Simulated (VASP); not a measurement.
The system is Pb.

```
Pb
1.0
     0.00000    2.46500    2.46500
     2.46500    0.00000    2.46500
     2.46500    2.46500    0.00000
Pb
1
Direct
  0.00000 0.00000 0.00000
```

| Quantity | Value |
| --- | --- |
| Program | VASP 6.6.1 |
| Task | relaxation of cell and atoms |
| Functional | PBE |
| Potentials or basis | VASP PAW PBE potentials, release 64 (Pb_d) |
| Cutoff | 500 eV |
| k mesh | 14 × 14 × 14 |
| Occupations | gaussian, width 0.1 eV |
| Spin | no spin polarisation |

At the start: pressure 3.0 GPa; volume 29.96 Å³/atom.

Problem. Where does the relaxation end?

Solution. Over 5 steps the energy falls by 18.1 meV/atom and the volume is 32.00 Å³/atom (+6.8 %); space group Fm-3m (No. 225, to 0.1 Å) before and after.

Step by step:
```
step  energy change (eV)  largest force (eV/Å)  pressure (GPa)  volume (Å³)
   1              0.0000                0.0000            3.03        29.96
   2             -0.0172                0.0000           -0.56        32.48
   3             -0.0181                0.0000            0.01        31.99
   4             -0.0181                0.0000           -0.04        32.03
   5             -0.0181                0.0000            0.00        32.00
```

Final structure:
```yaml
crystal:
  lattice:
    - [0.00000, 2.51991, 2.51991]
    - [2.51991, 0.00000, 2.51991]
    - [2.51991, 2.51991, 0.00000]
  atoms:
    - { symbol: Pb, position: [0.00000, 0.00000, 0.00000] }
```

The PBE cell relaxation behind this took 2 min (wall time) on one MPI rank of Intel Xeon 8481C. The command was `mpirun -np 1 vasp_std > vasp.out`. The host was shared, so the time is rough.
